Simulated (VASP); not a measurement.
# Si (Fd-3m) in VASP: single point with LDA

Aim: the single point of Si with LDA.

Everything below comes from runs of VASP 6.6.1. Logs are shortened: lines on timing, memory, paths and dates and some standing lists are left out, and cuts for length are marked.

### Step 1. The cell of the first run

Symmetry: Fd-3m, No. 227, cubic system. Conventional cell: a = 5.401 Å, b = 5.401 Å, c = 5.401 Å, α = 90.00°, β = 90.00°, γ = 90.00°. Within 3.1 Å of Si (site symmetry -43m) lie 4 Si at 2.34 Å.

### Step 2. Single point, LDA

Input file INCAR:

```
SYSTEM = Si
PREC = Accurate ; ENCUT = 500
EDIFF = 1E-6 ; ISMEAR = 0
SIGMA = 0.02 ; LREAL = .False.
LASPH = .True. ; NELM = 120
ALGO = Normal ; ISIF = 2
LWAVE = .False. ; LCHARG = .True.
LELF = .True. ; LVHAR = .True.
NBANDS = 11 ; GGA_COMPAT = .False.
```

Input file KPOINTS:

```
regular mesh
0
Gamma
  10 10 10
  0 0 0
```

Input file POSCAR:

```
Si
1.0
    0.0000000000      2.7007329044      2.7007329044
    2.7007329044      0.0000000000      2.7007329044
    2.7007329044      2.7007329044      0.0000000000
Si
2
Direct
    0.0000000000      0.0000000000      0.0000000000
    0.2500000000      0.2500000000      0.2500000000
```

Potentials or basis: VASP PAW LDA potentials, release 64 (Si).

Launch:

```sh
$ cat potpaw_LDA.64/Si/POTCAR > POTCAR
$ mpirun -np 1 vasp_std > vasp.out
```

OUTCAR:

```text
SYSTEM = Si
   PREC = Accurate
   ENCUT = 500
   EDIFF = 1E-6
   ISMEAR = 0
   LREAL = .False.
   LASPH = .True.
   NELM = 120
   ISIF = 2

 ion  position               nearest neighbor table
   1  0.000  0.000  0.000-   2 2.34   2 2.34   2 2.34   2 2.34
   2  0.250  0.250  0.250-   1 2.34   1 2.34   1 2.34   1 2.34

  LATTYP: Found a face centered cubic cell.
 ALAT       =     5.4014658088

  Lattice vectors:

 A1 = (   0.0000000000,   2.7007329044,   2.7007329044)
 A2 = (   2.7007329044,   0.0000000000,   2.7007329044)
 A3 = (   2.7007329044,   2.7007329044,   0.0000000000)

Analysis of symmetry for initial positions (statically):
=====================================================================
 Subroutine PRICEL returns:
 Original cell was already a primitive cell.

 Routine SETGRP: Setting up the symmetry group for a
 face centered cubic supercell.

 Subroutine GETGRP returns: Found 48 space group operations
 (whereof 24 operations were pure point group operations)
 out of a pool of 48 trial point group operations.

The static configuration has the point symmetry T_d .
 The point group associated with its full space group is O_h .

Analysis of symmetry for dynamics (positions and initial velocities):
=====================================================================
 Subroutine PRICEL returns:
 Original cell was already a primitive cell.

 Routine SETGRP: Setting up the symmetry group for a
 face centered cubic supercell.

 Subroutine GETGRP returns: Found 48 space group operations
 (whereof 24 operations were pure point group operations)
 out of a pool of 48 trial point group operations.

The dynamic configuration has the point symmetry T_d .
 The point group associated with its full space group is O_h .

 Subroutine INISYM returns: Found 48 space group operations
 (whereof 24 operations are pure point group operations),
 and found     1 'primitive' translations

----------------------------------------------------------------------------------------

                                     Primitive cell

  volume of cell :      39.3981

  direct lattice vectors                    reciprocal lattice vectors
     0.000000000  2.700732904  2.700732904    -0.185134931  0.185134931  0.185134931
     2.700732904  0.000000000  2.700732904     0.185134931 -0.185134931  0.185134931
     2.700732904  2.700732904  0.000000000     0.185134931  0.185134931 -0.185134931

  length of vectors
     3.819413102  3.819413102  3.819413102     0.320663107  0.320663107  0.320663107

  position of ions in fractional coordinates (direct lattice)
     0.000000000  0.000000000  0.000000000
     0.250000000  0.250000000  0.250000000

[... 88 lines left out ...]
   NUPDOWN=      -1.0000    fix difference up-down
   EMIN   =  10.00;   EMAX   =-10.00  energy-range for DOS
   EFERMI =   0.00;   METHOD = LEGACY
   ISMEAR =     0;   SIGMA  =   0.02  broadening in eV -4-tet -1-fermi 0-gaus
   EFERMI_NEDOS =   21; number of points for ismear=-14 and -15
   IALGO  =     38    algorithm
   IMIX   =      4    mixing-type and parameters
     AMIX     =   0.40;   BMIX     =  1.00
     AMIX_MAG =   1.60;   BMIX_MAG =  1.00
  volume/ion in A,a.u.               =      19.70       132.94
  Fermi-wavevector in a.u.,A,eV,Ry     =   0.962232  1.818355 12.597508  0.925891
  Thomas-Fermi vector in A             =   2.091673
   LORBIT       =      0    0 simple, 1 ext, 2 COOP (PROOUT), +10 PAW based schemes
   GGA     = CA    functional components
   LHFCALC =     F    Hartree Fock is set to
   AEXX    =    0.0000 exact exchange contribution
   IVDW    =     0    specifies the selected vdW correction
   LEPSILON=     F    determine dielectric tensor
   LRPA    =     F    only Hartree local field effects (RPA)
 non-spin polarized calculation
 Gauss-broadening in eV      SIGMA  =   0.02
  energy-cutoff  :      500.00
  volume of cell :       39.40
 maximum number of plane-waves:      1010
   NGX = 13   NGY = 13   NGZ = 13

 number of electron       8.0000001 magnetization

 Free energy of the ion-electron system (eV)
  ---------------------------------------------------
  ext. energy  EPLUGINS =         0.00000000
  ---------------------------------------------------
  free energy    TOTEN  =       -11.91903638 eV

  energy without entropy =      -11.91903638  energy(sigma->0) =      -11.91903638

 E-fermi :   6.0966     XC(G=0):  -9.6666

 val. band max:        5.9362946465   @ k =   0.0000   0.0000   0.0000
 cond. band min:       6.3883447164   @ k =   0.4000   0.4000   0.0000
 fundamental gap:      0.4520500699
 Fermi energy:         6.0965896040

 k-point     1 :       0.0000    0.0000    0.0000
  band No.  band energies     occupation
      1      -6.1322      2.00000
      2       5.9363      2.00000
      3       5.9363      2.00000
      4       5.9363      2.00000
      5       8.4672      0.00000
      6       8.4672      0.00000
      7       8.4672      0.00000
      8       9.3317      0.00000
      9      13.6723      0.00000
     10      13.6723      0.00000
     11      13.6828      0.00000
[... 309 lines left out ...]
 k-point    24 :       0.4000    0.3000    0.0000
  band No.  band energies     occupation
      1      -3.9387      2.00000
      2       0.4936      2.00000
      3       3.0212      2.00000
      4       3.4637      2.00000
      5       6.8734      0.00000
      6       8.0678      0.00000
      7      12.8874      0.00000
      8      13.0023      0.00000
      9      16.4428      0.00000
     10      16.7302      0.00000
     11      18.0366      0.00000

 [... further k-points ...]

------------------------ aborting loop because EDIFF is reached ----------------------------------------

  FORCE on cell =-STRESS in cart. coord.  units (eV):
  Direction    XX          YY          ZZ          XY          YZ          ZX
  --------------------------------------------------------------------------------------
  -------------------------------------------------------------------------------------
  Total        0.0179106      0.0179106      0.0179106     -0.0000000      0.0000000      0.0000000
  in kB        0.7283613      0.7283613      0.7283613     -0.0000000      0.0000000      0.0000000
  external PRESSURE =       0.7283613 kB  Pullay stress =       0.0000000 kB

 VOLUME and BASIS-vectors are now :
 -----------------------------------------------------------------------------
  energy-cutoff  :      500.00
  volume of cell :       39.40
      direct lattice vectors                 reciprocal lattice vectors
     0.000000000  2.700732904  2.700732904    -0.185134931  0.185134931  0.185134931
     2.700732904  0.000000000  2.700732904     0.185134931 -0.185134931  0.185134931
     2.700732904  2.700732904  0.000000000     0.185134931  0.185134931 -0.185134931

 POSITION                                       TOTAL-FORCE (eV/Angst)
 -----------------------------------------------------------------------------------
      0.00000      0.00000      0.00000        -0.000000      0.000000      0.000000
      1.35037      1.35037      1.35037         0.000000     -0.000000     -0.000000
 -----------------------------------------------------------------------------------
    total drift:                                0.000000      0.000000     -0.000000

  FREE ENERGIE OF THE ION-ELECTRON SYSTEM (eV)
  ---------------------------------------------------
  free  energy   TOTEN  =       -11.9190363789 eV

  energy  without entropy=      -11.9190363789  energy(sigma->0) =      -11.91903638
```

Wall time 18 s (1 thread of AMD EPYC (Zen 3), shared host); peak memory 0.11 GiB.

Results:

| Property | Result |
| --- | --- |
| Free energy | -11.9190 eV |
| Pressure | 0.1 GPa |
| Band gap on the k mesh | 0.45 eV (least direct gap 2.53 eV) |

A k mesh can miss the band edges.
